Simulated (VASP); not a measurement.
## CdSe: single point with PBEsol

CdSe:

```
Cd Se
1.0
     0.00000    6.13556    6.13556
     6.13556    0.00000    6.13556
     6.13556    6.13556    0.00000
Cd Se
8 8
Direct
  0.98902 0.98106 0.02182
  0.99859 0.99193 0.50032
  0.00714 0.50569 0.00140
  0.98719 0.50616 0.51128
  0.50201 0.99901 0.99523
  0.50161 0.98799 0.50616
  0.49093 0.50587 0.00759
  0.51429 0.48600 0.50037
  0.11080 0.15259 0.10806
  0.13471 0.12036 0.61935
  0.12618 0.63828 0.12640
  0.12806 0.62687 0.63071
  0.62716 0.14348 0.10909
  0.62802 0.11443 0.63413
  0.62600 0.63024 0.10727
  0.63221 0.62542 0.60212
```

| Item | Value |
| --- | --- |
| Program | VASP 6.6.1 |
| Task | single point |
| Functional | PBEsol |
| Potentials or basis | VASP PAW PBE potentials, release 64 (Cd, Se) |
| Cutoff | 520 eV |
| k mesh | 2 × 2 × 2 |
| Occupations | fermi-dirac, width 0.146 eV |
| Spin | no spin polarisation |

The pressure is -0.1 GPa, the largest force is 1.692 eV/Å and the band gap on the k mesh is 0.37 eV.

Forces in eV/Å, atoms in the order of the input:
```
Cd   0.524 -0.904  1.332
Cd   0.039 -0.100  0.685
Cd   0.469 -0.414  0.212
Cd  -0.526  0.706  0.303
Cd   0.719  0.068 -0.271
Cd   0.072 -0.395  0.501
Cd  -0.479 -0.373  0.318
Cd  -0.298 -0.687 -0.206
Se  -0.578  1.060 -0.688
Se   0.423 -0.227 -0.265
Se  -0.610  0.618 -1.013
Se  -0.570 -0.033  0.027
Se  -0.030  0.176 -0.852
Se  -0.386 -0.558  0.221
Se   0.516  0.700  0.102
Se   0.716  0.365 -0.407
```

Stress tensor (GPa, compression positive):
```
-0.01 -1.29  0.91
-1.29 -0.10 -0.10
 0.91 -0.10 -0.13
```

Levels at points of the mesh, in eV from the valence-band top:
| k point | band 70 | band 71 | band 72 | band 73 | band 74 | band 75 |
| --- | --- | --- | --- | --- | --- | --- |
| (0.00, 0.00, 0.00) | -0.10 | -0.03 | 0.00 | 0.37 | 2.05 | 2.18 |
| (0.50, 0.00, 0.00) | -0.46 | -0.39 | -0.26 | 2.04 | 2.14 | 3.31 |
| (0.00, 0.50, 0.00) | -0.46 | -0.39 | -0.27 | 2.05 | 2.24 | 3.32 |
| (0.00, 0.00, 0.50) | -0.43 | -0.35 | -0.32 | 1.95 | 2.04 | 3.29 |
| (0.50, 0.50, 0.50) | -0.48 | -0.35 | -0.27 | 2.07 | 2.09 | 3.23 |
| (0.50, 0.50, 0.00) | -0.78 | -0.72 | -0.55 | 2.97 | 3.09 | 3.35 |
| (0.00, 0.50, 0.50) | -0.75 | -0.74 | -0.67 | 3.03 | 3.06 | 3.43 |
| (0.50, 0.00, 0.50) | -0.76 | -0.69 | -0.62 | 3.00 | 3.12 | 3.41 |

Run time: 18 min on 1 thread of Intel(R) Xeon(R) Platinum 8488C (Sapphire Rapids), on a shared host, peak memory 0.76 GiB.

Caveat: the k points lie up to 0.44 Å⁻¹ apart; the structure was generated, so it needn't be the stable form of CdSe; semilocal functionals underestimate gaps, and a narrow one can read as zero; the PAW data sets were made with another functional, which shifts forces and pressure a little.
